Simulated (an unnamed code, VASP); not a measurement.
**TiSi2 in VASP and in the unnamed code**

```
CELL_PARAMETERS angstrom
1.82022 -6.72651 0.00000
1.82022 6.72651 0.00000
0.00000 0.00000 3.68049
ATOMIC_POSITIONS crystal
Ti 0.89751 0.10249 0.75000
Ti 0.10249 0.89751 0.25000
Si 0.55998 0.44002 0.75000
Si 0.44002 0.55998 0.25000
Si 0.24972 0.75028 0.75000
Si 0.75028 0.24972 0.25000
```

Change from the starting cell: volume 15.021 Å^3 an atom, stretch along b over the lengths across it, relative to the relaxed cell 0.9736.

Alike in both runs: task single point; functional PBEsol; k mesh 14 × 14 × 12; occupations gaussian, width 0.15 eV; no spin polarisation.

```csv
,VASP,unnamed code
version,VASP 6.6.1,unnamed code
potentials or method,"VASP PAW PBE potentials, release 64 (Ti_sv, Si)","scalar-relativistic, plane waves, PAW"
plane-wave cutoff (eV),520,520
valence electrons in the cell,40,40
```

|  | VASP | unnamed code | unnamed code less VASP |
| --- | --- | --- | --- |
| gap on the k mesh at the Fermi level (eV) | none | none | - |
| pressure (GPa) | -10.0 | -10.1 | -0.07 |
| traceless stress, the component that is largest in VASP (GPa) | 4.56 | 4.59 | +0.026 |
| rms of the force components (eV/Å) | 0.028 | 0.028 | -0.0001 |

VASP's potentials were made for PBE, not for PBEsol, and the unnamed code warns of the same on its side. Atom by atom the forces differ by 0.001 eV/Å (rms over components). A gap of «none» marks a metal or a gap that the smearing closes. The functional is the same, so the differences come from potentials, cutoffs and numerics.

Run times:

- unnamed code: 41 s of wall time on 4 threads of an Arm Neoverse N1, started by `dft run input.yaml --threads 4 --pin off --max-ram 8192MiB --backend cpu --events-out ev --progress --plain --runs-dir out`.

Each time is that of a single run on a shared host, so it is rough. A time includes anything else that the run computed. The unnamed code was a development build. These times show the scale of the cost.
